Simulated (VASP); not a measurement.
Wanted: the native input for a VASP 6.6.1 run.

```
Task                   : single point
Functional             : PBEsol
Potentials or basis    : VASP PAW PBE potentials, release 64 (Zn, S)
Cutoff                 : 500 eV
k mesh                 : 10 × 10 × 10
Occupations            : gaussian, width 0.02 eV
Spin                   : no spin polarisation
Dipole correction      : no
Further INCAR settings : ALGO = Normal; EDIFF = 1e-06; NBANDS = 16
```

The structure of ZnS lies in POSCAR:

```
ZnS
1.0
    0.0000000000      2.6780454799      2.6780454799
    2.6780454799      0.0000000000      2.6780454799
    2.6780454799      2.6780454799      0.0000000000
Zn S
1 1
Direct
    0.0000000000      0.0000000000      0.0000000000
    0.7500000000      0.7500000000      0.7500000000
```

One way to write it, as run:

INCAR

```
SYSTEM = ZnS
ALGO     = Normal         ! electronic algorithm
EDIFF    = 1E-6           ! SCF threshold, eV
ENCUT    = 500            ! plane-wave cutoff, eV
GGA      = PS             ! functional
GGA_COMPAT= .FALSE.      
ISIF     = 2              ! what is computed and relaxed
ISMEAR   = 0              ! smearing method
LASPH    = .TRUE.         ! aspherical terms in the spheres
LCHARG   = .TRUE.         ! write CHGCAR
LELF     = .TRUE.         ! ELF
LREAL    = .FALSE.        ! projectors in reciprocal space
LVHAR    = .TRUE.       
LWAVE    = .FALSE.        ! write WAVECAR
NBANDS   = 16             ! bands
NELM     = 120            ! most SCF steps
PREC     = Accurate       ! precision mode
SIGMA    = 0.02           ! smearing width, eV
```

KPOINTS

```
k-points
0
G
  10 10 10
  0 0 0
```

Potentials or basis: VASP PAW PBE potentials, release 64 (Zn, S).

Launch:

```sh
$ cat potpaw_PBE.64/Zn/POTCAR potpaw_PBE.64/S/POTCAR > POTCAR
$ mpirun -np 1 vasp_std > vasp.out
```

It gave:

```yaml
Pressure: 0.2 GPa
Band_gap_on_the_k_mesh: 2.09 eV
```

Caveat: the PAW data sets were made with another functional, which shifts forces and pressure a little.

Run time: 20 s on 1 thread of AMD EPYC 7R13 Processor (Zen 3), with other jobs on the host, peak memory 0.14 GiB.
